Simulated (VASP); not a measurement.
# Si6Cl in VASP: notebook

Runs on Si6Cl. Level: PBE. Tasks: single point.

Everything below comes from runs of VASP 6.6.1. Logs are shortened: lines on timing, memory, paths and dates and some standing lists are left out, and cuts for length are marked.

## Step 1: The cell of the first run

The cell holds a slab with vacuum, 7 atoms: a = 3.868 Å, b = 5.470 Å, c = 19.224 Å, α = 90.00°, β = 90.00°, γ = 90.00°.

## Step 2: Single point, PBE, collinear spin

Contents of INCAR:

```
SYSTEM = Si6Cl
ALGO = Normal
DIPOL = 0.5 0.5 0.333
EDIFF = 1E-6
ENCUT = 520
GGA = PE
IDIPOL = 3
ISIF = 2
ISMEAR = 0
ISPIN = 2
LASPH = .True.
LCHARG = .False.
LDIPOL = .True.
LORBIT = 11
LREAL = .False.
LWAVE = .False.
MAGMOM = 0 0 0 0 0 0 1
NBANDS = 28
NELM = 150
PREC = Accurate
SIGMA = 0.05
```

Contents of KPOINTS:

```
k-points
0
Gamma
  7 5 1
  0 0 0
```

Contents of POSCAR:

```
Si6Cl
1.0
    3.8675355695      0.0000000000      0.0000000000
    0.0000000000      5.4695212554      0.0000000000
    0.0000000000      0.0000000000     19.2238421361
Si Cl
6 1
Direct
    0.5000000000      0.0000000000      0.2080749505
    0.0000000000      0.2500000000      0.2080749505
    0.0000000000      0.5024402202      0.3062860998
    0.5000000000      0.7475597798      0.3062860998
    0.5000000000      0.0098635024      0.4017845174
    0.0000000000      0.2401364976      0.4017845174
    0.6666666667      0.3431968357      0.4994080874
```

Potentials or basis: VASP PAW PBE potentials, release 64 (Si, Cl).

Started as:

```console
$ cat potpaw_PBE.64/Si/POTCAR potpaw_PBE.64/Cl/POTCAR > POTCAR
$ mpirun -np 1 vasp_std > vasp.out
```

OUTCAR:

```text
SYSTEM = Si6Cl
   EDIFF = 1E-6
   ENCUT = 520
   GGA = PE
   ISIF = 2
   ISMEAR = 0
   ISPIN = 2
   LASPH = .True.
   LORBIT = 11
   LREAL = .False.
   NELM = 150
   PREC = Accurate

 ion  position               nearest neighbor table
   1  0.500  0.000  0.208-   4 2.34   2 2.37   2 2.37
   2  0.000  0.250  0.208-   3 2.34   1 2.37   1 2.37
   3  0.000  0.502  0.306-   6 2.33   2 2.34   4 2.35   4 2.35
   4  0.500  0.748  0.306-   5 2.33   1 2.34   3 2.35   3 2.35
   5  0.500  0.010  0.402-   6 2.31   6 2.31   4 2.33   7 2.69
   6  0.000  0.240  0.402-   5 2.31   5 2.31   3 2.33   7 2.35
   7  0.667  0.343  0.499-   6 2.35   5 2.69

  LATTYP: Found a simple orthorhombic cell.
 ALAT       =     3.8675355695
 B/A-ratio  =     1.4142135624
 C/A-ratio  =     4.9705663440

  Lattice vectors:

 A1 = (   3.8675355695,   0.0000000000,   0.0000000000)
 A2 = (   0.0000000000,   5.4695212554,   0.0000000000)
 A3 = (   0.0000000000,   0.0000000000,  19.2238421361)

Analysis of symmetry for initial positions (statically):
=====================================================================
 Subroutine PRICEL returns:
 Original cell was already a primitive cell.

 Routine SETGRP: Setting up the symmetry group for a
 simple orthorhombic supercell.

 Subroutine GETGRP returns: Found  1 space group operations
 (whereof  1 operations were pure point group operations)
 out of a pool of  8 trial point group operations.

The static configuration has the point symmetry C_1 .

Analysis of symmetry for dynamics (positions and initial velocities):
=====================================================================
 Subroutine PRICEL returns:
 Original cell was already a primitive cell.

 Routine SETGRP: Setting up the symmetry group for a
 simple orthorhombic supercell.

 Subroutine GETGRP returns: Found  1 space group operations
 (whereof  1 operations were pure point group operations)
 out of a pool of  8 trial point group operations.

The dynamic configuration has the point symmetry C_1 .

Analysis of structural, dynamic, and magnetic symmetry:
=====================================================================
 Subroutine PRICEL returns:
 Original cell was already a primitive cell.

 Routine SETGRP: Setting up the symmetry group for a
 simple orthorhombic supercell.

 Subroutine GETGRP returns: Found  1 space group operations
 (whereof  1 operations were pure point group operations)
 out of a pool of  8 trial point group operations.

The overall configuration has the point symmetry C_1 .

 Subroutine INISYM returns: Found  1 space group operations
 (whereof  1 operations are pure point group operations),
 and found     1 'primitive' translations

----------------------------------------------------------------------------------------

                                     Primitive cell

  volume of cell :     406.6529

  direct lattice vectors                    reciprocal lattice vectors
     3.867535570  0.000000000  0.000000000     0.258562586  0.000000000  0.000000000
     0.000000000  5.469521255  0.000000000     0.000000000  0.182831358  0.000000000
     0.000000000  0.000000000 19.223842136     0.000000000  0.000000000  0.052018738

  length of vectors
     3.867535570  5.469521255 19.223842136     0.258562586  0.182831358  0.052018738

  position of ions in fractional coordinates (direct lattice)
     0.500000000  0.000000000  0.208074950
     0.000000000  0.250000000  0.208074950
     0.000000000  0.502440220  0.306286100
     0.500000000  0.747559780  0.306286100
     0.500000000  0.009863502  0.401784517
     0.000000000  0.240136498  0.401784517
     0.666666667  0.343196836  0.499408087

  ion indices of the primitive-cell ions
   primitive index   ion index
                 1           1
                 2           2
                 3           3
                 4           4
[... 52 lines left out ...]
   total plane-waves  NPLWV = 181440
   dimension x,y,z NGX =    30 NGY =   42 NGZ =  144
   dimension x,y,z NGXF=    60 NGYF=   84 NGZF=  288
   ions per type =               6   1
   NGX,Y,Z   is equivalent  to a cutoff of  12.90, 12.77, 12.45 a.u.
   NGXF,Y,Z  is equivalent  to a cutoff of  25.79, 25.53, 24.91 a.u.
 SYSTEM =  Si6Cl
   PREC   = accura    normal or accurate (medium, high low for compatibility)
   ISTART =      0    job   : 0-new  1-cont  2-samecut
   ICHARG =      2    charge: 1-file 2-atom 10-const
   ISPIN  =      2    spin polarized calculation?
   LNONCOLLINEAR =      F non collinear calculations
   LSORBIT =      F    spin-orbit coupling
   LASPH  =      T    aspherical Exc in radial PAW
   ENCUT  =  520.0 eV  38.22 Ry    6.18 a.u.   7.19 10.17 35.74*2*pi/ulx,y,z
   NELM   =    150;   NELMIN=  2; NELMDL= -5     # of ELM steps
   EDIFF  = 0.1E-05   stopping-criterion for ELM
   LREAL  =      F    real-space projection
   EDIFFG = 0.1E-04   stopping-criterion for IOM
   NSW    =      0    number of steps for IOM
   IBRION =     -1    ionic relax: 0-MD 1-quasi-New 2-CG
   NFREE  =      0    steps in history (QN), initial steepest desc. (CG)
   ISIF   =      2    stress and relaxation
   ISYM   =      2    0-nonsym 1-usesym 2-fastsym
   POTIM  = 0.5000    time-step for ionic-motion
   TEBEG  =    0.0;   TEEND  =   0.0 temperature during run
   PSTRESS=    0.0 pullay stress
   NELECT =      31.0000    total number of electrons
   NUPDOWN=      -1.0000    fix difference up-down
   EMIN   =  10.00;   EMAX   =-10.00  energy-range for DOS
   EFERMI =   0.00;   METHOD = LEGACY
   ISMEAR =     0;   SIGMA  =   0.05  broadening in eV -4-tet -1-fermi 0-gaus
   EFERMI_NEDOS =   21; number of points for ismear=-14 and -15
   IALGO  =     38    algorithm
   IMIX   =      4    mixing-type and parameters
     AMIX     =   0.40;   BMIX     =  1.00
     AMIX_MAG =   1.60;   BMIX_MAG =  1.00
  volume/ion in A,a.u.               =      58.09       392.03
  Fermi-wavevector in a.u.,A,eV,Ry     =   0.694151  1.311756  6.555913  0.481846
  Thomas-Fermi vector in A             =   1.776564
   LORBIT       =     11    0 simple, 1 ext, 2 COOP (PROOUT), +10 PAW based schemes
   GGA     = PE    functional components
   LHFCALC =     F    Hartree Fock is set to
   AEXX    =    0.0000 exact exchange contribution
   IVDW    =     0    specifies the selected vdW correction
   LEPSILON=     F    determine dielectric tensor
   LRPA    =     F    only Hartree local field effects (RPA)
 spin polarized calculation
 Gauss-broadening in eV      SIGMA  =   0.05
  energy-cutoff  :      520.00
  volume of cell :      406.65
 maximum number of plane-waves:     10975
 NGX is ok and might be reduce to    30

 dipolmoment           0.000000      0.000000     -0.007440 electrons x Angstroem

 number of electron      30.9999998 magnetization       0.0242796

 number of electron      30.9999998 magnetization      -0.0000323

 dipolmoment           0.000000      0.000000      0.080406 electrons x Angstroem

 Free energy of the ion-electron system (eV)
  ---------------------------------------------------
  ext. energy  EPLUGINS =         0.00000000
  ---------------------------------------------------
  free energy    TOTEN  =       -31.61669009 eV

  energy without entropy =      -31.61488715  energy(sigma->0) =      -31.61578862

 E-fermi :  -1.4396     XC(G=0):  -4.0835

 val. band max:       -1.4671602828   @ k =   0.4286   0.4000   0.0000
 cond. band min:      -1.3545779716   @ k =   0.0000   0.4000   0.0000
 fundamental gap:      0.1125823112
 Fermi energy:        -1.4396338667

 spin component 1

 k-point     1 :       0.0000    0.0000    0.0000
  band No.  band energies     occupation
      1     -17.0881      1.00000
      2     -12.7377      1.00000
      3     -11.0189      1.00000
      4      -9.5772      1.00000
      5      -8.5782      1.00000
      6      -6.5269      1.00000
[... 529 lines left out ...]
     26       4.6671      0.00000
     27       4.7296      0.00000
 Fermi energy:        -1.4396338667

 spin component 2

 k-point     1 :       0.0000    0.0000    0.0000
  band No.  band energies     occupation
      1     -17.0881      1.00000
      2     -12.7377      1.00000
      3     -11.0189      1.00000
      4      -9.5772      1.00000
      5      -8.5783      1.00000
      6      -6.5269      1.00000
[... 529 lines left out ...]
     26       4.6673      0.00000
     27       4.7300      0.00000
 [bands above 27 left out]

------------------------ aborting loop because EDIFF is reached ----------------------------------------

 vacuum level on the upper side and lower side of the slab       (xc-potential included)         0.336        -0.333

  FORCE on cell =-STRESS in cart. coord.  units (eV):
  Direction    XX          YY          ZZ          XY          YZ          ZX
  --------------------------------------------------------------------------------------
  -------------------------------------------------------------------------------------
  Total       -0.3734026      1.6538477     -0.1195789      0.7595426     -0.2992168      2.4413323
  in kB       -1.4711743      6.5160179     -0.4711305      2.9925326     -1.1788886      9.6186398
  external PRESSURE =       1.5245710 kB  Pullay stress =       0.0000000 kB

 VOLUME and BASIS-vectors are now :
 -----------------------------------------------------------------------------
  energy-cutoff  :      520.00
  volume of cell :      406.65
      direct lattice vectors                 reciprocal lattice vectors
     3.867535570  0.000000000  0.000000000     0.258562586  0.000000000  0.000000000
     0.000000000  5.469521255  0.000000000     0.000000000  0.182831358  0.000000000
     0.000000000  0.000000000 19.223842136     0.000000000  0.000000000  0.052018738

 POSITION                                       TOTAL-FORCE (eV/Angst)
 -----------------------------------------------------------------------------------
      1.93377      0.00000      4.00000        -0.041358      0.690549      0.395292
      0.00000      1.36738      4.00000         0.019531     -0.434809     -0.216124
      0.00000      2.74811      5.88800         0.028446      0.185591     -0.320206
      1.93377      4.08879      5.88800        -0.191690     -0.221518     -0.012281
      1.93377      0.05395      7.72384         0.273568     -0.440301     -0.363711
      0.00000      1.31343      7.72384        -1.186655     -0.092124      0.539256
      2.57836      1.87712      9.60054         1.098156      0.312612     -0.022226
 -----------------------------------------------------------------------------------
    total drift:                                0.000007     -0.000096     -0.000354

  FREE ENERGIE OF THE ION-ELECTRON SYSTEM (eV)
  ---------------------------------------------------
  free  energy   TOTEN  =       -31.6166900886 eV

  energy  without entropy=      -31.6148871489  energy(sigma->0) =      -31.61578862

 vacuum level on the upper side and lower side of the slab         4.032         3.325

 total charge

# of ion       s       p       d       tot
------------------------------------------
    1        0.814   0.810   0.000   1.624
    2        0.801   0.837   0.000   1.638
    3        0.777   0.906   0.000   1.682
    4        0.777   0.908   0.000   1.685
    5        0.815   0.831   0.000   1.645
    6        0.784   0.836   0.000   1.620
    7        1.612   3.455   0.000   5.066
--------------------------------------------------
tot          6.378   8.582   0.000  14.960

 magnetization (x)

# of ion       s       p       d       tot
------------------------------------------
    1       -0.000  -0.000   0.000  -0.000
    2       -0.000  -0.000   0.000  -0.000
    3       -0.000  -0.000   0.000  -0.000
    4        0.000  -0.000   0.000   0.000
    5        0.000   0.000   0.000   0.000
    6       -0.000  -0.000   0.000  -0.000
    7        0.000   0.000   0.000   0.000
--------------------------------------------------
tot         -0.000  -0.000   0.000  -0.000
```

Run time: 13 min. Hardware: 1 thread of Intel Xeon Platinum 8259CL at 2.50GHz (Skylake/Cascade Lake), shared host; peak memory 0.75 GiB.

What came out:

```yaml
Free_energy: -31.6167 eV
Largest_force: 1.307 eV/Å
Net_moment: 0.00 μB per cell
Valence_electrons_inside_the_program's_atomic_spheres: Si 1.62, 1.64, 1.68, 1.69, 1.65 (each value once); Cl 5.07
```

Forces on the atoms (eV/Å):
```
Si  -0.041  0.691  0.395
Si   0.020 -0.435 -0.216
Si   0.028  0.186 -0.320
Si  -0.192 -0.222 -0.012
Si   0.274 -0.440 -0.364
Si  -1.187 -0.092  0.539
Cl   1.098  0.313 -0.022
```

Levels at points of the mesh, in eV from the Fermi level:
Spin up:
| k point | band 13 | band 14 | band 15 | band 16 | band 17 | band 18 |
| --- | --- | --- | --- | --- | --- | --- |
| (0.00, 0.00, 0.00) | -1.25 | -0.55 | -0.37 | 0.22 | 0.57 | 1.27 |
Spin down:
```csv
k point,band 12,band 13,band 14,band 15,band 16,band 17,band 18,band 19
"(0.00, 0.00, 0.00)",-2.10,-1.25,-0.55,-0.37,0.22,0.57,1.27,2.39
```

## Step 3: Single point, PBE, collinear spin

Contents of INCAR:

```
SYSTEM = Si6Cl
  PREC = Accurate
  ENCUT = 520
  EDIFF = 1E-6
  ISMEAR = 0
  SIGMA = 0.05
  LREAL = .False.
  LASPH = .True.
  NELM = 150
  ALGO = Normal
  ISIF = 2
  LWAVE = .False.
  LCHARG = .True.
  ISPIN = 2
  MAGMOM = 0 0 0 0 0 0 1
  LORBIT = 11
  LDIPOL = .True.
  IDIPOL = 3
  DIPOL = 0.5 0.5 0.335
  GGA = PE
  LELF = .True.
  LVHAR = .True.
  LVACPOTAV = .True.
  NBANDS = 28
```

Contents of KPOINTS:

```
Automatic mesh
0
Gamma
  7 5 1
  0 0 0
```

Edit POSCAR of step 2 so:

```diff
@@ -14,2 +14,2 @@
     0.0000000000      0.2401364976      0.4017845174
-    0.6666666667      0.3431968357      0.4994080874
+    0.8333333333      0.1765301691      0.5148687862
```

Potentials or basis: VASP PAW PBE potentials, release 64 (Si, Cl).

Started as:

```console
$ cat potpaw_PBE.64/Si/POTCAR potpaw_PBE.64/Cl/POTCAR > POTCAR
$ mpirun -np 1 vasp_std > vasp.out
```

Wall time 14 min (1 thread of Intel Xeon Platinum 8259CL at 2.50GHz (Skylake/Cascade Lake), shared host); peak memory 0.75 GiB.

The run converged. Its results:

```
Free energy                                           : -31.6157 eV
Largest force                                         : 0.975 eV/Å
Net moment                                            : 0.00 μB per cell
Valence electrons inside the program's atomic spheres : Si 1.63, 1.64, 1.68, 1.65 (each value once); Cl 5.07
```

Forces on the atoms (eV/Å):
```
Si   0.007  0.464  0.393
Si  -0.015 -0.304 -0.035
Si   0.002  0.372 -0.268
Si  -0.058 -0.223 -0.136
Si   0.437 -0.162 -0.509
Si  -0.470 -0.637  0.570
Cl   0.097  0.491 -0.015
```

Levels at points of the mesh, in eV from the Fermi level:
Spin up:
| k point | band 12 | band 13 | band 14 | band 15 | band 16 | band 17 | band 18 | band 19 |
| --- | --- | --- | --- | --- | --- | --- | --- | --- |
| (0.00, 0.00, 0.00) | -2.06 | -1.17 | -0.42 | -0.26 | 0.19 | 0.37 | 1.18 | 2.24 |
Spin down:
| k point | band 13 | band 14 | band 15 | band 16 | band 17 | band 18 |
| --- | --- | --- | --- | --- | --- | --- |
| (0.00, 0.00, 0.00) | -1.17 | -0.42 | -0.26 | 0.19 | 0.36 | 1.17 |
